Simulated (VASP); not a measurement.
# Al13In3N16 (an interface model) in VASP: single point with PBEsol

Aim: the single point of Al13In3N16 (an interface model) with PBEsol.

All numbers are computed with VASP 6.6.1; they aren't measurements. Logs are shortened: lines on timing, memory, paths and dates and some standing lists are left out, and cuts for length are marked.

## Step 1: The cell of the first run

The cell holds layers of an interface, 32 atoms: a = 3.537 Å, b = 3.537 Å, c = 37.583 Å, α = 90.00°, β = 90.00°, γ = 120.00°.

## Step 2: Single point, PBEsol

The input, INCAR:

```
SYSTEM = Al13In3N16
PREC = Accurate
ENCUT = 520
EDIFF = 1E-6
ISMEAR = -1
SIGMA = 0.05
LREAL = Auto
LASPH = .TRUE.
NELM = 120
ALGO = Normal
ISIF = 2
LWAVE = .FALSE.
LCHARG = .TRUE.
GGA = PS
LELF = .TRUE.
LVHAR = .TRUE.
NBANDS = 101
GGA_COMPAT = .FALSE.
```

The input, KPOINTS:

```
Automatic mesh
0
G
  6 6 1
  0 0 0
```

The input, POSCAR:

```
Al13In3N16
1.0
    3.5369290000      0.0000000000      0.0000000000
   -1.7684650000      3.0630700000      0.0000000000
    0.0000000000      0.0000000000     37.5827660000
Al In N
13 3 16
Direct
    0.6666670000      0.3333330000      0.0591870000
    0.6666670000      0.3333330000      0.1782740000
    0.6666670000      0.3333330000      0.2973620000
    0.6666670000      0.3333330000      0.4164500000
    0.6666670000      0.3333330000      0.5355380000
    0.6666670000      0.3333330000      0.6546250000
    0.6666670000      0.3333330000      0.7737130000
    0.3333330000      0.6666670000      0.1187300000
    0.3333330000      0.6666670000      0.2378180000
    0.3333330000      0.6666670000      0.3569060000
    0.3333330000      0.6666670000      0.4759940000
    0.3333330000      0.6666670000      0.5950820000
    0.3333330000      0.6666670000      0.7141690000
    0.6666670000      0.3333330000      0.9122880000
    0.3333330000      0.6666670000      0.8369780000
    0.3333330000      0.6666670000      0.9875970000
    0.3333330000      0.6666670000      0.0451340000
    0.3333330000      0.6666670000      0.1642220000
    0.3333330000      0.6666670000      0.2833100000
    0.3333330000      0.6666670000      0.4023980000
    0.3333330000      0.6666670000      0.5214850000
    0.3333330000      0.6666670000      0.6405730000
    0.3333330000      0.6666670000      0.7596610000
    0.3333330000      0.6666670000      0.8945150000
    0.6666670000      0.3333330000      0.1046780000
    0.6666670000      0.3333330000      0.2237660000
    0.6666670000      0.3333330000      0.3428540000
    0.6666670000      0.3333330000      0.4619420000
    0.6666670000      0.3333330000      0.5810290000
    0.6666670000      0.3333330000      0.7001170000
    0.6666670000      0.3333330000      0.8192050000
    0.6666670000      0.3333330000      0.9698250000
```

Potentials or basis: VASP PAW PBE potentials, release 64 (Al, In_d, N).

The run is started by

```console
$ cat potpaw_PBE.64/Al/POTCAR potpaw_PBE.64/In_d/POTCAR potpaw_PBE.64/N/POTCAR > POTCAR
$ mpirun -np 1 vasp_std > vasp.out
```

OUTCAR:

```text
SYSTEM = Al13In3N16
   PREC = Accurate
   ENCUT = 520
   EDIFF = 1E-6
   ISMEAR = -1
   LREAL = Auto
   LASPH = .TRUE.
   NELM = 120
   ISIF = 2
   GGA = PS

 ion  position               nearest neighbor table
   1  0.667  0.333  0.059-  25 1.71  17 2.11  17 2.11  17 2.11   8 3.03   8 3.03   8 3.03  16 3.38
                            16 3.38  16 3.38
   2  0.667  0.333  0.178-  26 1.71  18 2.11  18 2.11  18 2.11   9 3.03   8 3.03   9 3.03   8 3.03
                             9 3.03   8 3.03
   3  0.667  0.333  0.297-  27 1.71  19 2.11  19 2.11  19 2.11  10 3.03   9 3.03   9 3.03  10 3.03
                            10 3.03   9 3.03
   4  0.667  0.333  0.416-  28 1.71  20 2.11  20 2.11  20 2.11  10 3.03  11 3.03  10 3.03  11 3.03
                            10 3.03  11 3.03
   5  0.667  0.333  0.536-  29 1.71  21 2.11  21 2.11  21 2.11  12 3.03  11 3.03  12 3.03  11 3.03
                            12 3.03  11 3.03
   6  0.667  0.333  0.655-  30 1.71  22 2.11  22 2.11  22 2.11  12 3.03  12 3.03  12 3.03  13 3.03
                            13 3.03  13 3.03
   7  0.667  0.333  0.774-  31 1.71  23 2.11  23 2.11  23 2.11  13 3.03  13 3.03  13 3.03  15 3.13
                            15 3.13  15 3.13
   8  0.333  0.667  0.119-  18 1.71  25 2.11  25 2.11  25 2.11   1 3.03   1 3.03   1 3.03   2 3.03
                             2 3.03   2 3.03
   9  0.333  0.667  0.238-  19 1.71  26 2.11  26 2.11  26 2.11   2 3.03   3 3.03   2 3.03   3 3.03
                             2 3.03   3 3.03
  10  0.333  0.667  0.357-  20 1.71  27 2.11  27 2.11  27 2.11   4 3.03   3 3.03   4 3.03   3 3.03
                             4 3.03   3 3.03
  11  0.333  0.667  0.476-  21 1.71  28 2.11  28 2.11  28 2.11   4 3.03   5 3.03   5 3.03   4 3.03
                             5 3.03   4 3.03
[... 9 lines left out ...]
                            14 3.49  14 3.49
  17  0.333  0.667  0.045-   1 2.11   1 2.11   1 2.11  16 2.16
  18  0.333  0.667  0.164-   8 1.71   2 2.11   2 2.11   2 2.11
  19  0.333  0.667  0.283-   9 1.71   3 2.11   3 2.11   3 2.11
  20  0.333  0.667  0.402-  10 1.71   4 2.11   4 2.11   4 2.11
  21  0.333  0.667  0.521-  11 1.71   5 2.11   5 2.11   5 2.11
  22  0.333  0.667  0.641-  12 1.71   6 2.11   6 2.11   6 2.11
[... 8 lines left out ...]
  31  0.667  0.333  0.819-   7 1.71  15 2.15  15 2.15  15 2.15
  32  0.667  0.333  0.970-  16 2.15  16 2.15  16 2.15  14 2.16

  LATTYP: Found a hexagonal cell.
 ALAT       =     3.5369290000
 C/A-ratio  =    10.6258186127

  Lattice vectors:

 A1 = (   3.5369290000,   0.0000000000,   0.0000000000)
 A2 = (  -1.7684650000,   3.0630700000,   0.0000000000)
 A3 = (   0.0000000000,   0.0000000000,  37.5827660000)

Analysis of symmetry for initial positions (statically):
=====================================================================
 Subroutine PRICEL returns:
 Original cell was already a primitive cell.

 Routine SETGRP: Setting up the symmetry group for a
 hexagonal supercell.

 Subroutine GETGRP returns: Found  6 space group operations
 (whereof  6 operations were pure point group operations)
 out of a pool of 24 trial point group operations.

The static configuration has the point symmetry C_3v.

Analysis of symmetry for dynamics (positions and initial velocities):
=====================================================================
 Subroutine PRICEL returns:
 Original cell was already a primitive cell.

 Routine SETGRP: Setting up the symmetry group for a
 hexagonal supercell.

 Subroutine GETGRP returns: Found  6 space group operations
 (whereof  6 operations were pure point group operations)
 out of a pool of 24 trial point group operations.

The dynamic configuration has the point symmetry C_3v.

 Subroutine INISYM returns: Found  6 space group operations
 (whereof  6 operations are pure point group operations),
 and found     1 'primitive' translations

----------------------------------------------------------------------------------------

                                     Primitive cell

  volume of cell :     407.1665

  direct lattice vectors                    reciprocal lattice vectors
     3.536929000  0.000000000  0.000000000     0.282731149  0.163234971  0.000000000
    -1.768465000  3.063070000  0.000000000     0.000000000  0.326469849  0.000000000
     0.000000000  0.000000000 37.582766000     0.000000000  0.000000000  0.026607940

  length of vectors
     3.536929000  3.536928934 37.582766000     0.326469843  0.326469849  0.026607940

  position of ions in fractional coordinates (direct lattice)
     0.666667000  0.333333000  0.059187000
     0.666667000  0.333333000  0.178274000
     0.666667000  0.333333000  0.297362000
     0.666667000  0.333333000  0.416450000
     0.666667000  0.333333000  0.535538000
     0.666667000  0.333333000  0.654625000
[... 24 lines left out ...]
     0.666667000  0.333333000  0.819205000
     0.666667000  0.333333000  0.969825000

  ion indices of the primitive-cell ions
   primitive index   ion index
                 1           1
                 2           2
                 3           3
                 4           4
                 5           5
                 6           6
[... 24 lines left out ...]
                31          31
                32          32

----------------------------------------------------------------------------------------

 KPOINTS: Automatic mesh

Automatic generation of k-mesh.
 Grid dimensions read from file:
 generate k-points for:    6    6    1

 Generating k-lattice:

  Cartesian coordinates                     Fractional coordinates (reciprocal lattice)
     0.047121858  0.027205828  0.000000000     0.166666667 -0.000000000  0.000000000
     0.000000000  0.054411641  0.000000000     0.000000000  0.166666667  0.000000000
     0.000000000  0.000000000  0.026607940     0.000000000  0.000000000  1.000000000

  Length of vectors
     0.054411640  0.054411641  0.026607940

  Shift w.r.t. Gamma in fractional coordinates (k-lattice)
     0.000000000  0.000000000  0.000000000

 Subroutine IBZKPT returns following result:
 ===========================================

 Found      7 irreducible k-points:

 Following reciprocal coordinates:
            Coordinates               Weight
  0.000000  0.000000  0.000000      1.000000
  0.166667  0.000000  0.000000      6.000000
  0.333333 -0.000000  0.000000      6.000000
  0.500000  0.000000  0.000000      3.000000
  0.166667  0.166667  0.000000      6.000000
  0.333333  0.166667  0.000000     12.000000
  0.333333  0.333333  0.000000      2.000000
   k-points           NKPTS =      7   k-points in BZ     NKDIM =      7   number of bands    NBANDS=    101
   number of dos      NEDOS =    301   number of ions     NIONS =     32
   total plane-waves  NPLWV = 219520
   dimension x,y,z NGX =    28 NGY =   28 NGZ =  280
   dimension x,y,z NGXF=    56 NGYF=   56 NGZF=  560
   ions per type =              13   3  16
   NGX,Y,Z   is equivalent  to a cutoff of  13.16, 13.16, 12.39 a.u.
   NGXF,Y,Z  is equivalent  to a cutoff of  26.32, 26.32, 24.77 a.u.
 SYSTEM =  Al13In3N16
   PREC   = accura    normal or accurate (medium, high low for compatibility)
   ISTART =      0    job   : 0-new  1-cont  2-samecut
   ICHARG =      2    charge: 1-file 2-atom 10-const
   ISPIN  =      1    spin polarized calculation?
   LNONCOLLINEAR =      F non collinear calculations
   LSORBIT =      F    spin-orbit coupling
   LASPH  =      T    aspherical Exc in radial PAW
   ENCUT  =  520.0 eV  38.22 Ry    6.18 a.u.   6.58  6.58 69.88*2*pi/ulx,y,z
   NELM   =    120;   NELMIN=  2; NELMDL= -5     # of ELM steps
   EDIFF  = 0.1E-05   stopping-criterion for ELM
   LREAL  =      T    real-space projection
   EDIFFG = 0.1E-04   stopping-criterion for IOM
   NSW    =      0    number of steps for IOM
   IBRION =     -1    ionic relax: 0-MD 1-quasi-New 2-CG
   NFREE  =      0    steps in history (QN), initial steepest desc. (CG)
   ISIF   =      2    stress and relaxation
   ISYM   =      2    0-nonsym 1-usesym 2-fastsym
   POTIM  = 0.5000    time-step for ionic-motion
   TEBEG  =    0.0;   TEEND  =   0.0 temperature during run
   PSTRESS=    0.0 pullay stress
   NELECT =     158.0000    total number of electrons
   NUPDOWN=      -1.0000    fix difference up-down
   EMIN   =  10.00;   EMAX   =-10.00  energy-range for DOS
   EFERMI =   0.00;   METHOD = LEGACY
   ISMEAR =    -1;   SIGMA  =   0.05  broadening in eV -4-tet -1-fermi 0-gaus
   EFERMI_NEDOS =   21; number of points for ismear=-14 and -15
   IALGO  =     38    algorithm
   IMIX   =      4    mixing-type and parameters
     AMIX     =   0.40;   BMIX     =  1.00
     AMIX_MAG =   1.60;   BMIX_MAG =  1.00
  volume/ion in A,a.u.               =      12.72        85.87
  Fermi-wavevector in a.u.,A,eV,Ry     =   1.194089  2.256500 19.399832  1.425847
  Thomas-Fermi vector in A             =   2.330087
   LORBIT       =      0    0 simple, 1 ext, 2 COOP (PROOUT), +10 PAW based schemes
   GGA     = PS    functional components
   LHFCALC =     F    Hartree Fock is set to
   AEXX    =    0.0000 exact exchange contribution
   IVDW    =     0    specifies the selected vdW correction
   LEPSILON=     F    determine dielectric tensor
   LRPA    =     F    only Hartree local field effects (RPA)
 non-spin polarized calculation
  energy-cutoff  :      520.00
  volume of cell :      407.17
 maximum number of plane-waves:     11071
 NGX is ok and might be reduce to    28
   NGX = 13   NGY = 13   NGZ =139

 number of electron     158.0000013 magnetization

 Free energy of the ion-electron system (eV)
  ---------------------------------------------------
  ext. energy  EPLUGINS =         0.00000000
  ---------------------------------------------------
  free energy    TOTEN  =      -224.41661955 eV

  energy without entropy =     -224.41661243  energy(sigma->0) =     -224.41661599

 E-fermi :   5.9846     XC(G=0): -10.5552

 val. band max:        5.4948689192   @ k =   0.0000   0.0000   0.0000
 cond. band min:       6.4354584412   @ k =   0.0000   0.0000   0.0000
 fundamental gap:      0.9405895221
 Fermi energy:         5.9845530461

 k-point     1 :       0.0000    0.0000    0.0000
  band No.  band energies     occupation
      1      -9.6051      2.00000
      2      -9.4408      2.00000
      3      -9.3495      2.00000
      4      -9.2290      2.00000
      5      -9.1720      2.00000
      6      -9.0432      2.00000
[... 647 lines left out ...]
     90      11.9290      0.00000
     91      11.9551      0.00000
 [bands above 91 left out]

------------------------ aborting loop because EDIFF is reached ----------------------------------------

  FORCE on cell =-STRESS in cart. coord.  units (eV):
  Direction    XX          YY          ZZ          XY          YZ          ZX
  --------------------------------------------------------------------------------------
  -------------------------------------------------------------------------------------
  Total      -68.1070352    -68.1070190     68.6537240      0.0000111      0.0000000     -0.0000000
  in kB     -267.9973835   -267.9973195    270.1485736      0.0000437      0.0000000     -0.0000000
  external PRESSURE =     -88.6153765 kB  Pullay stress =       0.0000000 kB

 VOLUME and BASIS-vectors are now :
 -----------------------------------------------------------------------------
  energy-cutoff  :      520.00
  volume of cell :      407.17
      direct lattice vectors                 reciprocal lattice vectors
     3.536929000  0.000000000  0.000000000     0.282731149  0.163234971  0.000000000
    -1.768465000  3.063070000  0.000000000     0.000000000  0.326469849  0.000000000
     0.000000000  0.000000000 37.582766000     0.000000000  0.000000000  0.026607940

 POSITION                                       TOTAL-FORCE (eV/Angst)
 -----------------------------------------------------------------------------------
      1.76847      1.02102      2.22441        -0.000000     -0.000000     -3.728688
      1.76847      1.02102      6.70003         0.000000     -0.000000     -3.891944
      1.76847      1.02102     11.17569        -0.000000     -0.000000     -3.887315
      1.76847      1.02102     15.65134        -0.000000     -0.000000     -3.884005
      1.76847      1.02102     20.12700        -0.000000     -0.000000     -3.886572
      1.76847      1.02102     24.60262        -0.000000     -0.000000     -3.882165
[... 24 lines left out ...]
      1.76847      1.02102     30.78799        -0.000000      0.000000      3.254560
      1.76847      1.02102     36.44871        -0.000000      0.000000     -0.232245
 -----------------------------------------------------------------------------------
    total drift:                                0.000819     -0.000473     -0.009361

  FREE ENERGIE OF THE ION-ELECTRON SYSTEM (eV)
  ---------------------------------------------------
  free  energy   TOTEN  =      -224.4166195505 eV

  energy  without entropy=     -224.4166124279  energy(sigma->0) =     -224.41661599
```

Wall time 7.7 min (1 thread of Oxide Virtual Turin-like, shared host); peak memory 0.55 GiB.

What came out:

```
Free energy            : -224.4166 eV
Pressure               : -8.9 GPa
Largest force          : 4.111 eV/Å
Band gap on the k mesh : 0.94 eV
```

Forces in eV/Å, atoms in the order of the input:
```
Al   0.000  0.000 -3.729
Al   0.000  0.000 -3.892
Al   0.000  0.000 -3.887
Al   0.000  0.000 -3.884
Al   0.000  0.000 -3.887
Al   0.000  0.000 -3.882
Al   0.000  0.000 -4.111
Al   0.000  0.000 -3.899
Al   0.000  0.000 -3.884
Al   0.000  0.000 -3.886
Al   0.000  0.000 -3.884
Al   0.000  0.000 -3.884
Al   0.000  0.000 -3.917
In   0.000  0.000  0.227
In   0.000  0.000  0.302
In   0.000  0.000  0.150
N    0.000  0.000  0.610
N    0.000  0.000  3.894
N    0.000  0.000  3.886
N    0.000  0.000  3.885
N    0.000  0.000  3.886
N    0.000  0.000  3.885
N    0.000  0.000  3.722
N    0.000  0.000 -0.220
N    0.000  0.000  3.944
N    0.000  0.000  3.887
N    0.000  0.000  3.885
N    0.000  0.000  3.886
N    0.000  0.000  3.886
N    0.000  0.000  3.888
N    0.000  0.000  3.255
N    0.000  0.000 -0.232
```

Caveat: the PAW data sets were made with another functional, which shifts forces and pressure a little; spin-orbit coupling is left out, which moves the levels of the heavy elements.
